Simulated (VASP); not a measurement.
Set up this calculation in VASP 6.6.1, as the native input.

```
Task                   : single point
Functional             : PBE
Potentials or basis    : VASP PAW PBE potentials, release 64 (Cs_sv)
Cutoff                 : 520 eV
k mesh                 : 6 × 6 × 8
Occupations            : fermi-dirac, width 0.08 eV
Spin                   : no spin polarisation
Dipole correction      : no
Further INCAR settings : ALGO = Normal; EDIFF = 1e-06; NBANDS = 20
```

The structure of Cs lies in POSCAR:

```
Cs
1.0
    0.0000000000      6.1543120882     -6.1543120882
   -6.1543120882      0.0000000000      6.1543120882
    3.0771560441      3.0771560441      3.0771560441
Cs
3
Direct
    0.0000000000      0.0000000000      0.0000000000
    0.3333333330      0.6666666670      0.3333333330
    0.6666666670      0.3333333330      0.6666666670
```

One way to write it, as run:

INCAR

```
SYSTEM = Cs
PREC = Accurate ; ENCUT = 520
EDIFF = 1E-6 ; ISMEAR = -1
SIGMA = 0.08 ; LREAL = .FALSE.
LASPH = .TRUE. ; NELM = 60
ALGO = Normal ; ISIF = 2
LWAVE = .FALSE. ; LCHARG = .TRUE.
GGA = PE ; LELF = .TRUE.
LVHAR = .TRUE. ; NBANDS = 20
```

KPOINTS

```
regular mesh
0
G
  6 6 8
  0 0 0
```

Potentials or basis: VASP PAW PBE potentials, release 64 (Cs_sv).

The run is started by

```sh
$ cat potpaw_PBE.64/Cs_sv/POTCAR > POTCAR
$ mpirun -np 1 vasp_std > vasp.out
```

It gave:

```yaml
Pressure: 0.0 GPa
Band_gap_on_the_k_mesh: zero (an odd number of electrons rules out a gap without spin polarisation)
```

Caveat: spin-orbit coupling is left out, which moves the levels of the heavy elements.

Run time: 4.3 min on 1 thread of Intel(R) Xeon(R) Platinum 8375C CPU @ 2.90GHz (Ice Lake), on a shared host, peak memory 0.56 GiB.
